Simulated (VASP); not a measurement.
Input of a VASP 6.6.1 run:

INCAR

```
SYSTEM = BeAg
ALGO = Normal ; EDIFF = 1E-6
ENCUT = 600 ; GGA = PE
GGA_COMPAT = .FALSE. ; ISIF = 2
ISMEAR = -1 ; LASPH = .TRUE.
LCHARG = .FALSE. ; LREAL = .FALSE.
LWAVE = .FALSE. ; NBANDS = 14
NELM = 120 ; PREC = Accurate
SIGMA = 0.15
```

File KPOINTS:

```
Automatic mesh
0
Gamma
  3 3 2
  0 0 0.5
```

File POSCAR:

```
BeAg
1.0
    2.6636650000     -0.0501110000      0.1108070000
   -1.3752300000      2.3693250000     -0.0266410000
    0.1809470000      0.0542350000      4.4536740000
Ag Be
1 1
Direct
    0.2429240000      0.4013800000      0.0625680000
    0.7375020000      1.1410990000      0.4799060000
```

Potentials or basis: VASP PAW PBE potentials, release 64 (Ag, Be).

Launch:

```bash
$ cat potpaw_PBE.64/Ag/POTCAR potpaw_PBE.64/Be/POTCAR > POTCAR
$ mpirun -np 1 vasp_std > vasp.out
```

Question: What does it give for the pressure?

Answer: 8.6 GPa.

Question: What does it give for the largest force?

Answer: 2.112 eV/Å.

Forces on the atoms (eV/Å):
```
Ag   0.833  0.497 -1.876
Be  -0.833 -0.497  1.876
```

Caveat: the k points lie up to 0.92 Å⁻¹ apart; forces of over 1 eV/Å act on the atoms, so gaps and moduli don't describe the material at rest.

Run time: the PBE single point behind this (2 atoms in its input) needed 6.2 s of wall time on one MPI rank of Intel Xeon Platinum 8559C (Emerald Rapids). The host was shared, so the time is rough.
